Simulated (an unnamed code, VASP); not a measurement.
**Two plane-wave programs on W**

INCAR

```
PREC     = Accurate       # precision mode
ENCUT    = 520            # plane-wave cutoff, eV
EDIFF    = 1E-6           # SCF threshold, eV
ISMEAR   = 0              # smearing method
SIGMA    = 0.15           # smearing width, eV
LREAL    = False          # projectors in reciprocal space
LASPH    = True           # aspherical terms in the spheres
NELM     = 100            # most SCF steps
ALGO     = Fast           # electronic algorithm
ISIF     = 2              # what is computed and relaxed
LWAVE    = False          # write WAVECAR
LCHARG   = True           # write CHGCAR
GGA      = CA             # functional
LELF     = True           # ELF
LVHAR    = True         
NBANDS   = 13             # bands
```

Contents of KPOINTS:

```
regular mesh
0
Gamma
  20 20 20
```

File POSCAR:

```
W
1.0
   -1.6883496174      1.6151203733      1.6151203733
    1.6151203733     -1.6883496174      1.6151203733
    1.6151203733      1.6151203733     -1.6883496174
W
1
Direct
    0.0000000000      0.0000000000      0.0000000000
```

Input for the unnamed code:

```yaml
crystal:
  lattice:
    - [-1.6883496174, 1.6151203733, 1.6151203733]
    - [1.6151203733, -1.6883496174, 1.6151203733]
    - [1.6151203733, 1.6151203733, -1.6883496174]
  atoms:
    - { symbol: W, position: [0.0, 0.0, 0.0] }
basis:
  ecutwfc: 420
kpoints:
  mp_grid: { grid: [20, 20, 20] }
hamiltonian:
  xc: lda
  pseudopotentials: { kind: paw, paw: { folder: soft_1 } }
scf:
  occupations: { method: gaussian, width: 0.15 }
output:
  forces: true
  stress: true
  eigenvalues: true
  write_density: true
  write_potential: true
  elf: true
  volumetric_format: npy
```

Change from the starting cell: equal engineering shear yz, xz and xy -0.0467, equal normal strain along x, y and z +0.0300.

Alike in both runs: task single point; functional LDA; k mesh 20 × 20 × 20; occupations gaussian, width 0.15 eV; no spin polarisation.

|  | VASP | unnamed code |
| --- | --- | --- |
| version | VASP 6.6.1 | unnamed code |
| potentials or method | VASP PAW LDA potentials, release 64 (W_sv) | scalar-relativistic, plane waves, PAW |
| plane-wave cutoff (eV) | 520 | 420 |
| valence electrons in the cell | 14 | 14 |

```csv
,VASP,unnamed code,unnamed code less VASP
gap on the k mesh at the Fermi level (eV),none,none,-
pressure (GPa),-22.1,-23.4,-1.29
"traceless stress, the component that is largest in VASP (GPa)",6.15,6.02,-0.129
```

The unnamed code warns that its potentials were made for another functional, while VASP's fit it. LDA's correlation is that of Perdew and Zunger in VASP and of Perdew and Wang (1992) in the unnamed code. A gap of «none» marks a metal or a gap that the smearing closes.

Neither program's run includes spin-orbit coupling.

Run times:

- unnamed code: 14 s of wall time on 1 thread of an Arm Neoverse V1, started by `dft run input.yaml --threads 1 --pin off --max-ram 2048MiB --backend cpu --events-out ev --progress --plain --runs-dir out`.

Each time is that of a single run on a host shared with other jobs, which can slow it. A time includes anything else that the run computed. The unnamed code was a development build.
